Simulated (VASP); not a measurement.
A run of VASP 6.6.1 is set up as follows.

Contents of POSCAR:

```
AlN
1.0
    3.1065679808      0.0000000000      0.0000000000
   -1.5532839904      2.6903667899      0.0000000000
    0.0000000000      0.0000000000      4.9780667188
Al N
2 2
Direct
    0.3333333333      0.6666666667      0.0001738554
    0.6666666667      0.3333333333      0.5001738554
    0.3333333333      0.6666666667      0.3818261446
    0.6666666667      0.3333333333      0.8818261446
```

INCAR.step1

```
SYSTEM = AlN
PREC = Accurate ; ENCUT = 660
ISMEAR = 0 ; SIGMA = 0.02
LREAL = .FALSE. ; LASPH = .TRUE.
NELM = 120 ; NBANDS = 16
GGA = PE ; ALGO = Normal
EDIFF = 1E-5 ; LWAVE = .TRUE.
LCHARG = .FALSE. ; GGA_COMPAT = .FALSE.
```

Contents of INCAR.step2:

```
SYSTEM = AlN
PREC = Accurate ; ENCUT = 660
EDIFF = 1E-6 ; ISMEAR = 0
SIGMA = 0.02 ; LREAL = .FALSE.
LASPH = .TRUE. ; NELM = 120
ALGO = Normal ; ISIF = 2
LWAVE = .FALSE. ; LCHARG = .FALSE.
METAGGA = R2SCAN ; LMIXTAU = .TRUE.
NBANDS = 16 ; ISTART = 1
GGA_COMPAT = .FALSE.
```

KPOINTS

```
regular mesh
0
G
  9 9 6
  0 0 0
```

Potentials or basis: VASP PAW PBE potentials, release 64 (Al, N).

Launch:

```sh
$ cat potpaw_PBE.64/Al/POTCAR potpaw_PBE.64/N/POTCAR > POTCAR
$ cp INCAR.step1 INCAR
$ mpirun -np 1 vasp_std > vasp.out
$ cp INCAR.step2 INCAR
$ mpirun -np 1 vasp_std > vasp.out
```

Q: Predict the band gap on the k mesh.

A: 4.92 eV.

Q: What does it give for the pressure?

A: -0.3 GPa.

Forces on the atoms (eV/Å):
```
Al   0.000  0.000  0.003
Al   0.000  0.000  0.003
N    0.000  0.000 -0.003
N    0.000  0.000 -0.003
```

Caveat: the PAW data sets were made with another functional, which shifts forces and pressure a little. A k mesh can miss the band edges.

The r2SCAN single point behind this (4 atoms in its input) took 3.2 min of wall time on one MPI rank of Intel Xeon (Emerald Rapids). The host was shared with other jobs.
